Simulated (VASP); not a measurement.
# RaI2 (Fm-3m) in VASP: further runs

RaI2 is run at these levels: PBE; tasks: single point.

Program: VASP 6.6.1. These are calculated values, not measurements. Logs are shortened: lines on timing, memory, paths and dates and some standing lists are left out, and cuts for length are marked.

### 1 The cell of the first run

Symmetry: Fm-3m, No. 225, cubic system. The conventional cell has a = 9.055 Å, b = 9.055 Å, c = 9.055 Å, α = 90.00°, β = 90.00°, γ = 90.00°. Ra (site symmetry m-3m) has 8 I at 3.92 Å within 5.1 Å. Within 5.1 Å of I (site symmetry -43m) lie 4 Ra at 3.92 Å and 6 I at 4.53 Å.

### 2 Single point, PBE

INCAR reads:

```
SYSTEM = RaI2
ALGO = Normal ; EDIFF = 1E-6
ENCUT = 520 ; GGA = PE
ISIF = 2 ; ISMEAR = 0
LASPH = .True. ; LCHARG = .False.
LREAL = .False. ; LWAVE = .False.
NBANDS = 19 ; NELM = 100
PREC = Accurate ; SIGMA = 0.05
```

KPOINTS reads:

```
k-points
0
Gamma
  8 8 8
  0 0 0
```

POSCAR reads:

```
RaI2
1.0
    0.0000000000      4.5275917511      4.5275917511
    4.5275917511      0.0000000000      4.5275917511
    4.5275917511      4.5275917511      0.0000000000
Ra I
1 2
Direct
    0.0000000000      0.0000000000      0.0000000000
    0.2500000000      0.2500000000      0.2500000000
    0.7500000000      0.7500000000      0.7500000000
```

Potentials or basis: VASP PAW PBE potentials, release 64 (Ra_sv, I).

Started as:

```
$ cat potpaw_PBE.64/Ra_sv/POTCAR potpaw_PBE.64/I/POTCAR > POTCAR
$ mpirun -np 1 vasp_std > vasp.out
```

OUTCAR:

```text
SYSTEM = RaI2
   EDIFF = 1E-6
   ENCUT = 520
   GGA = PE
   ISIF = 2
   ISMEAR = 0
   LASPH = .True.
   LREAL = .False.
   NELM = 100
   PREC = Accurate

 ion  position               nearest neighbor table
   1  0.000  0.000  0.000-
   2  0.250  0.250  0.250-
   3  0.750  0.750  0.750-

  LATTYP: Found a face centered cubic cell.
 ALAT       =     9.0551835022

  Lattice vectors:

 A1 = (   0.0000000000,   4.5275917511,   4.5275917511)
 A2 = (   4.5275917511,   0.0000000000,   4.5275917511)
 A3 = (   4.5275917511,   4.5275917511,   0.0000000000)

Analysis of symmetry for initial positions (statically):
=====================================================================
 Subroutine PRICEL returns:
 Original cell was already a primitive cell.

 Routine SETGRP: Setting up the symmetry group for a
 face centered cubic supercell.

 Subroutine GETGRP returns: Found 48 space group operations
 (whereof 48 operations were pure point group operations)
 out of a pool of 48 trial point group operations.

The static configuration has the point symmetry O_h .

Analysis of symmetry for dynamics (positions and initial velocities):
=====================================================================
 Subroutine PRICEL returns:
 Original cell was already a primitive cell.

 Routine SETGRP: Setting up the symmetry group for a
 face centered cubic supercell.

 Subroutine GETGRP returns: Found 48 space group operations
 (whereof 48 operations were pure point group operations)
 out of a pool of 48 trial point group operations.

The dynamic configuration has the point symmetry O_h .

 Subroutine INISYM returns: Found 48 space group operations
 (whereof 48 operations are pure point group operations),
 and found     1 'primitive' translations

----------------------------------------------------------------------------------------

                                     Primitive cell

  volume of cell :     185.6230

  direct lattice vectors                    reciprocal lattice vectors
     0.000000000  4.527591751  4.527591751    -0.110433985  0.110433985  0.110433985
     4.527591751  0.000000000  4.527591751     0.110433985 -0.110433985  0.110433985
     4.527591751  4.527591751  0.000000000     0.110433985  0.110433985 -0.110433985

  length of vectors
     6.402981659  6.402981659  6.402981659     0.191277273  0.191277273  0.191277273

  position of ions in fractional coordinates (direct lattice)
     0.000000000  0.000000000  0.000000000
     0.250000000  0.250000000  0.250000000
     0.750000000  0.750000000  0.750000000

  ion indices of the primitive-cell ions
   primitive index   ion index
                 1           1
                 2           2
                 3           3

----------------------------------------------------------------------------------------

 KPOINTS: k-points

Automatic generation of k-mesh.
 Grid dimensions read from file:
 generate k-points for:    8    8    8

 Generating k-lattice:

  Cartesian coordinates                     Fractional coordinates (reciprocal lattice)
    -0.013804248  0.013804248  0.013804248     0.125000000  0.000000000  0.000000000
     0.013804248 -0.013804248  0.013804248     0.000000000  0.125000000  0.000000000
     0.013804248  0.013804248 -0.013804248     0.000000000  0.000000000  0.125000000

  Length of vectors
     0.023909659  0.023909659  0.023909659

  Shift w.r.t. Gamma in fractional coordinates (k-lattice)
     0.000000000  0.000000000  0.000000000

 Subroutine IBZKPT returns following result:
 ===========================================

 Found     29 irreducible k-points:

 Following reciprocal coordinates:
            Coordinates               Weight
  0.000000  0.000000  0.000000      1.000000
  0.125000  0.000000  0.000000      8.000000
  0.250000  0.000000  0.000000      8.000000
  0.375000  0.000000  0.000000      8.000000
  0.500000  0.000000  0.000000      4.000000
  0.125000  0.125000  0.000000      6.000000
[... 16 lines left out ...]
  0.500000  0.250000  0.125000     48.000000
 -0.375000  0.250000  0.125000     24.000000
 [... further k-points ...]
   k-points           NKPTS =     29   k-points in BZ     NKDIM =     29   number of bands    NBANDS=     19
   number of dos      NEDOS =    301   number of ions     NIONS =      3
   total plane-waves  NPLWV = 110592
   dimension x,y,z NGX =    48 NGY =   48 NGZ =   48
   dimension x,y,z NGXF=    96 NGYF=   96 NGZF=   96
   ions per type =               1   2
   NGX,Y,Z   is equivalent  to a cutoff of  12.46, 12.46, 12.46 a.u.
   NGXF,Y,Z  is equivalent  to a cutoff of  24.93, 24.93, 24.93 a.u.
 SYSTEM =  RaI2
   PREC   = accura    normal or accurate (medium, high low for compatibility)
   ISTART =      0    job   : 0-new  1-cont  2-samecut
   ICHARG =      2    charge: 1-file 2-atom 10-const
   ISPIN  =      1    spin polarized calculation?
   LNONCOLLINEAR =      F non collinear calculations
   LSORBIT =      F    spin-orbit coupling
   LASPH  =      T    aspherical Exc in radial PAW
   ENCUT  =  520.0 eV  38.22 Ry    6.18 a.u.  11.91 11.91 11.91*2*pi/ulx,y,z
   NELM   =    100;   NELMIN=  2; NELMDL= -5     # of ELM steps
   EDIFF  = 0.1E-05   stopping-criterion for ELM
   LREAL  =      F    real-space projection
   EDIFFG = 0.1E-04   stopping-criterion for IOM
   NSW    =      0    number of steps for IOM
   IBRION =     -1    ionic relax: 0-MD 1-quasi-New 2-CG
   NFREE  =      0    steps in history (QN), initial steepest desc. (CG)
   ISIF   =      2    stress and relaxation
   ISYM   =      2    0-nonsym 1-usesym 2-fastsym
   POTIM  = 0.5000    time-step for ionic-motion
   TEBEG  =    0.0;   TEEND  =   0.0 temperature during run
   PSTRESS=    0.0 pullay stress
   NELECT =      24.0000    total number of electrons
   NUPDOWN=      -1.0000    fix difference up-down
   EMIN   =  10.00;   EMAX   =-10.00  energy-range for DOS
[... 5 lines left out ...]
     AMIX     =   0.40;   BMIX     =  1.00
     AMIX_MAG =   1.60;   BMIX_MAG =  1.00
  volume/ion in A,a.u.               =      61.87       417.55
  Fermi-wavevector in a.u.,A,eV,Ry     =   0.827818  1.564348  9.323827  0.685282
  Thomas-Fermi vector in A             =   1.940087
   LORBIT       =      0    0 simple, 1 ext, 2 COOP (PROOUT), +10 PAW based schemes
   GGA     = PE    functional components
   LHFCALC =     F    Hartree Fock is set to
   AEXX    =    0.0000 exact exchange contribution
   IVDW    =     0    specifies the selected vdW correction
   LEPSILON=     F    determine dielectric tensor
   LRPA    =     F    only Hartree local field effects (RPA)
 non-spin polarized calculation
 Gauss-broadening in eV      SIGMA  =   0.05
  energy-cutoff  :      520.00
  volume of cell :      185.62
 maximum number of plane-waves:      5044
   NGX = 23   NGY = 23   NGZ = 23

 number of electron      24.0000003 magnetization

 Free energy of the ion-electron system (eV)
  ---------------------------------------------------
  ext. energy  EPLUGINS =         0.00000000
  ---------------------------------------------------
  free energy    TOTEN  =        -9.49416293 eV

  energy without entropy =       -9.49416293  energy(sigma->0) =       -9.49416293

 E-fermi :   0.3047     XC(G=0):  -6.7419

 val. band max:        0.0803814283   @ k =   0.5000   0.5000   0.0000
 cond. band min:       3.2207384964   @ k =   0.0000   0.0000   0.0000
 fundamental gap:      3.1403570681
 Fermi energy:         0.3047298734

 k-point     1 :       0.0000    0.0000    0.0000
  band No.  band energies     occupation
      1     -29.0775      2.00000
      2     -10.6911      2.00000
      3     -10.6911      2.00000
      4     -10.6911      2.00000
      5     -10.6737      2.00000
      6     -10.3568      2.00000
[... 11 lines left out ...]
     18       6.4277      0.00000
     19       6.6565      0.00000

 k-point     2 :       0.1250    0.0000    0.0000
  band No.  band energies     occupation
      1     -29.0775      2.00000
      2     -10.8295      2.00000
      3     -10.6919      2.00000
      4     -10.6919      2.00000
      5     -10.5234      2.00000
      6     -10.3649      2.00000
[... 11 lines left out ...]
     18       6.2771      0.00000
     19       6.8650      0.00000

 k-point     3 :       0.2500    0.0000    0.0000
  band No.  band energies     occupation
      1     -29.0774      2.00000
      2     -10.9371      2.00000
      3     -10.6938      2.00000
      4     -10.6938      2.00000
      5     -10.4654      2.00000
      6     -10.3050      2.00000
[... 11 lines left out ...]
     18       6.1234      0.00000
     19       6.7352      0.00000

 k-point     4 :       0.3750    0.0000    0.0000
  band No.  band energies     occupation
      1     -29.0773      2.00000
      2     -10.9992      2.00000
      3     -10.6957      2.00000
      4     -10.6957      2.00000
      5     -10.5007      2.00000
      6     -10.1958      2.00000
[... 11 lines left out ...]
     18       6.1138      0.00000
     19       6.1957      0.00000

 k-point     5 :       0.5000    0.0000    0.0000
  band No.  band energies     occupation
      1     -29.0773      2.00000
      2     -11.0189      2.00000
      3     -10.6965      2.00000
      4     -10.6965      2.00000
      5     -10.5191      2.00000
      6     -10.1525      2.00000
[... 11 lines left out ...]
     18       6.1597      0.00000
     19       6.1597      0.00000
[... 334 lines left out ...]
      2     -11.0876      2.00000
      3     -10.7035      2.00000
      4     -10.7035      2.00000
      5     -10.4643      2.00000
      6     -10.1131      2.00000
[... 11 lines left out ...]
     18       5.9250      0.00000
     19       6.2432      0.00000

 k-point    22 :       0.3750    0.2500    0.1250
  band No.  band energies     occupation
      1     -29.0773      2.00000
      2     -10.9772      2.00000
      3     -10.7505      2.00000
      4     -10.6963      2.00000
      5     -10.3695      2.00000
      6     -10.2953      2.00000
[... 11 lines left out ...]
     18       6.0418      0.00000
     19       6.5988      0.00000

 k-point    23 :       0.5000    0.2500    0.1250
  band No.  band energies     occupation
      1     -29.0773      2.00000
      2     -10.9910      2.00000
      3     -10.8211      2.00000
      4     -10.6983      2.00000
      5     -10.3469      2.00000
      6     -10.2239      2.00000
[... 11 lines left out ...]
     18       5.9133      0.00000
     19       6.8156      0.00000

 k-point    24 :      -0.3750    0.2500    0.1250
  band No.  band energies     occupation
      1     -29.0773      2.00000
      2     -10.9858      2.00000
      3     -10.8591      2.00000
      4     -10.6992      2.00000
      5     -10.3409      2.00000
      6     -10.1928      2.00000
[... 11 lines left out ...]
     18       5.9168      0.00000
     19       6.7241      0.00000

 [... further k-points ...]
[... 5 lines left out ...]
  --------------------------------------------------------------------------------------
  -------------------------------------------------------------------------------------
  Total       -2.4874348     -2.4874348     -2.4874348     -0.0000000     -0.0000000      0.0000000
  in kB      -21.4699241    -21.4699241    -21.4699241     -0.0000000     -0.0000000      0.0000000
  external PRESSURE =     -21.4699241 kB  Pullay stress =       0.0000000 kB

 VOLUME and BASIS-vectors are now :
 -----------------------------------------------------------------------------
  energy-cutoff  :      520.00
  volume of cell :      185.62
      direct lattice vectors                 reciprocal lattice vectors
     0.000000000  4.527591751  4.527591751    -0.110433985  0.110433985  0.110433985
     4.527591751  0.000000000  4.527591751     0.110433985 -0.110433985  0.110433985
     4.527591751  4.527591751  0.000000000     0.110433985  0.110433985 -0.110433985

 POSITION                                       TOTAL-FORCE (eV/Angst)
 -----------------------------------------------------------------------------------
      0.00000      0.00000      0.00000         0.000000     -0.000000      0.000000
      2.26380      2.26380      2.26380         0.000000      0.000000      0.000000
      6.79139      6.79139      6.79139        -0.000000     -0.000000     -0.000000
 -----------------------------------------------------------------------------------
    total drift:                               -0.000000     -0.000000     -0.000000

  FREE ENERGIE OF THE ION-ELECTRON SYSTEM (eV)
  ---------------------------------------------------
  free  energy   TOTEN  =        -9.4941629277 eV

  energy  without entropy=       -9.4941629277  energy(sigma->0) =       -9.49416293
```

Wall time 1.7 min (1 thread of Intel Xeon Platinum 8488C (Sapphire Rapids), shared host); peak memory 0.39 GiB.

What came out:

| Item | Value |
| --- | --- |
| Free energy | -9.4942 eV |
| Pressure | -2.1 GPa |
| Band gap on the k mesh | 3.14 eV (least direct gap 3.33 eV) |

Caveat: spin-orbit coupling is left out, which moves the levels of the heavy elements.

### 3 Single point, PBE (55.04 Å³/atom)

This run uses another cell than the first one, of 55.04 Å³/atom.

INCAR reads:

```
SYSTEM = RaI2
PREC = Accurate
ENCUT = 520
EDIFF = 1E-7
ISMEAR = 0
SIGMA = 0.05
LREAL = .FALSE.
LASPH = .TRUE.
NELM = 100
ALGO = Normal
ISIF = 2
LWAVE = .FALSE.
LCHARG = .FALSE.
GGA = PE
NBANDS = 19
```

KPOINTS reads:

```
Automatic mesh
0
G
  8 8 8
  0 0 0
```

POSCAR reads:

```
RaI2
1.0
    0.0000000000      4.3544693580      4.3544693580
    4.3544693580      0.0000000000      4.3544693580
    4.3544693580      4.3544693580      0.0000000000
Ra I
1 2
Direct
    0.0000000000      0.0000000000      0.0000000000
    0.2500000000      0.2500000000      0.2500000000
    0.7500000000      0.7500000000      0.7500000000
```

Potentials or basis: VASP PAW PBE potentials, release 64 (Ra_sv, I).

Started as:

```
$ cat potpaw_PBE.64/Ra_sv/POTCAR potpaw_PBE.64/I/POTCAR > POTCAR
$ mpirun -np 1 vasp_std > vasp.out
```

Wall time 2.8 min (1 thread of Intel Xeon Platinum 8488C (Sapphire Rapids), shared host); peak memory 0.39 GiB.

Results (log left out):

```yaml
Free_energy: -9.7049 eV
Pressure: -1.0 GPa
Band_gap_on_the_k_mesh: 3.44 eV (least direct gap 3.66 eV)
```

Levels at points of the mesh, in eV from the valence-band top:
```csv
k point,band 8,band 9,band 10,band 11,band 12,band 13,band 14,band 15,band 16,band 17
"(0.00, 0.00, 0.00)",-1.59,-1.59,-0.22,-0.22,-0.22,3.44,4.37,4.37,6.48,6.48
"(0.50, 0.00, 0.00)",-1.16,-1.16,-0.92,-0.74,-0.74,4.85,4.85,5.33,5.69,5.81
"(0.50, 0.50, 0.00)",-1.32,-1.32,-0.30,-0.30,0.00,3.84,4.96,5.49,5.86,5.86
```

Caveat: spin-orbit coupling is left out, which moves the levels of the heavy elements.
